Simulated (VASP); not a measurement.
Wanted: the native input for a VASP 6.6.1 run.

| Quantity | Value |
| --- | --- |
| Task | single point |
| Functional | r2SCAN |
| Potentials or basis | VASP PAW PBE potentials, release 64 (Na_pv, H) |
| Cutoff | 520 eV |
| k mesh | 8 × 8 × 8 |
| Occupations | fermi-dirac, width 0.2 eV |
| Spin | no spin polarisation |
| Dipole correction | no |
| Further INCAR settings | ALGO = Normal; EDIFF = 1e-07; NBANDS = 11 |

Crystal: NaH.

```xyz
2
Lattice="-0.0899 2.3970 2.5229 2.3970 -0.0899 2.5229 2.3071 2.3071 0.0000" Properties=species:S:1:pos:R:3 pbc="T T T"
Na    0.0000    0.0000    0.0000
H     2.3071    2.3071    2.5229
```

This cell differs from its parent crystal: engineering shear strain xy -0.0750, normal strain along z +0.0525.

One way to write it, as run:

POSCAR

```
NaH
1.0
   -0.0898886864      2.3970316378      2.5228757988
    2.3970316378     -0.0898886864      2.5228757988
    2.3071429514      2.3071429514      0.0000000000
Na H
1 1
Direct
    0.0000000000      0.0000000000      0.0000000000
    0.5000000000      0.5000000000      0.5000000000
```

INCAR.step1

```
PREC = Accurate
ENCUT = 520
ISMEAR = -1
SIGMA = 0.2
LREAL = F
LASPH = T
NELM = 80
NBANDS = 11
GGA = PE
ALGO = Normal
EDIFF = 1E-4
LWAVE = T
LCHARG = F
```

INCAR.step2

```
PREC = Accurate
ENCUT = 520
EDIFF = 1E-7
ISMEAR = -1
SIGMA = 0.2
LREAL = F
LASPH = T
NELM = 80
ALGO = Normal
ISIF = 2
LWAVE = F
LCHARG = F
METAGGA = R2SCAN
LMIXTAU = T
NBANDS = 11
ISTART = 1
```

KPOINTS

```
regular mesh
0
Gamma
  8 8 8
```

Potentials or basis: VASP PAW PBE potentials, release 64 (Na_pv, H).

Command:

```bash
$ cat potpaw_PBE.64/Na_pv/POTCAR potpaw_PBE.64/H/POTCAR > POTCAR
$ cp INCAR.step1 INCAR
$ mpirun -np 1 vasp_std > vasp.out
$ cp INCAR.step2 INCAR
$ mpirun -np 1 vasp_std > vasp.out
```

It gave:

```json
{"Pressure": "-1.3 GPa", "Band gap on the k mesh": "4.03 eV (least direct gap 5.07 eV)"}
```

Caveat: the cell differs from its parent crystal (engineering shear strain xy -0.0750, normal strain along z +0.0525); the PAW data sets were made with another functional, which shifts forces and pressure a little.

Run time: 110 s on 1 thread of AMD EPYC 7R13 Processor (Zen 3), with other jobs on the host, peak memory 0.13 GiB.
